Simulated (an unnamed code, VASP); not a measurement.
# AlH7 in VASP and in the unnamed code

```xyz
8
Lattice="3.3932 0.0095 0.2356 -1.3674 3.6723 -0.3296 -0.8667 -1.0368 4.2771" Properties=species:S:1:pos:R:3 pbc="T T T"
Al    0.0000    0.0000    0.0000
H     1.6966    0.0047    0.1178
H     1.0129    1.8409   -0.0470
H    -0.4333   -0.5184    2.1385
H     0.5796    1.3225    2.0916
H    -0.6837    1.8361   -0.1648
H     0.0933    0.4308    1.9486
H     1.0659    2.2141    2.2345
```

Alike in both runs: functional PBE; k mesh 5 × 4 × 3; occupations gaussian, width 0.2 eV; no spin polarisation.

The unnamed code relaxed the structure, and its values are those at the end. VASP's run is a single point on that final structure, the one shown.

```csv
,VASP,unnamed code
version,VASP 6.6.1,unnamed code
potentials or method,"VASP PAW PBE potentials, release 64 (Al, H)","scalar-relativistic, plane waves, PAW"
plane-wave cutoff (eV),500,420
valence electrons in the cell,10,10
```

|  | VASP | unnamed code | unnamed code less VASP |
| --- | --- | --- | --- |
| gap on the k mesh at the Fermi level (eV) | none | none | - |
| pressure (GPa) | -0.5 | -0.2 | +0.34 |
| rms of the force components (eV/Å) | 0.013 | 0.013 | +0.0003 |

A gap of «none» marks a metal or a gap that the smearing closes.

The k mesh is coarse, so the values compare programs but aren't converged.

Time and hardware:

- unnamed code: 28 s of wall time on 1 thread of an Arm Neoverse V2, started by `dft run input.yaml --threads 1 --pin off --max-ram 2560MiB --backend cpu --events-out ev --progress --plain --runs-dir out`.

Each run was timed once on a shared host, so it is rough. The unnamed code's time covers its whole relaxation, of 17 steps. The unnamed code was a development build. These times show the scale of the cost.
